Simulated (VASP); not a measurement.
Runs of VASP 6.6.1 on GdO. The structure is that of space group P-6m2 (No. 187), or close to it. The cells are those of the table. 

```csv
level,cell,screening parameter,gap on the mesh (eV),pressure (GPa),moment (μB)
PBEsol-based global hybrid with 25 % exact exchange,"a = 3.278, b = 3.278, c = 3.144 Å, angles 90.0, 90.0, 120.0°, 2 atoms",-,none,0.2,7.79
HSE06,"a = 3.316, b = 3.316, c = 3.207 Å, angles 90.0, 90.0, 120.0°, 2 atoms",0.2079 1/Å,none,0.1,7.98
PBEsol-based global hybrid with 25 % exact exchange,"a = 3.113, b = 3.113, c = 3.038 Å, angles 90.0, 90.0, 120.0°, 2 atoms",-,none,(a),7.01
PBE0,"a = 3.113, b = 3.113, c = 3.038 Å, angles 90.0, 90.0, 120.0°, 2 atoms",-,none,29.9,7.01
PBEsol-based screened hybrid with 25 % exact exchange,"a = 3.285, b = 3.285, c = 3.173 Å, angles 90.0, 90.0, 120.0°, 2 atoms",0.207 1/Å,none,0.1,7.98
```

Alike in all rows: task single point; potentials or basis VASP PAW PBE potentials, release 64 (Gd, O); spin collinear, ferromagnetic start; k mesh 5 × 5 × 5; cutoff (eV) 520; smearing fermi-dirac 0.05 eV.

Task: Estimate the missing entries.

Result: (a) 24.0.

Caveats: all runs use coarse meshes; the PAW data sets were made with another functional, which shifts forces and pressure a little; spin-orbit coupling is left out, which moves the levels of the heavy elements; a cell with one magnetic atom can't hold antiferromagnetic order, which such compounds often take.

A k mesh can miss the band edges, and the runs leave out spin-orbit coupling on Gd.

A gap of «none» marks levels without a gap at the run's occupations.

Time and hardware: 5 timed runs behind this (inputs of 2 atoms) took 43 min to 2.2 h of wall time each (median 54 min), on 1 to 2 MPI ranks of various AMD EPYC and Intel Xeon processors. Among them: HSE06 single point, 54 min on 2 MPI ranks; PBE0 single point, 2.2 h on one MPI rank. Launch command of the longest: `mpirun -np 1 vasp_std > vasp.out`. The times give a sense of scale, and aren't a controlled comparison. The hosts were shared with other jobs.
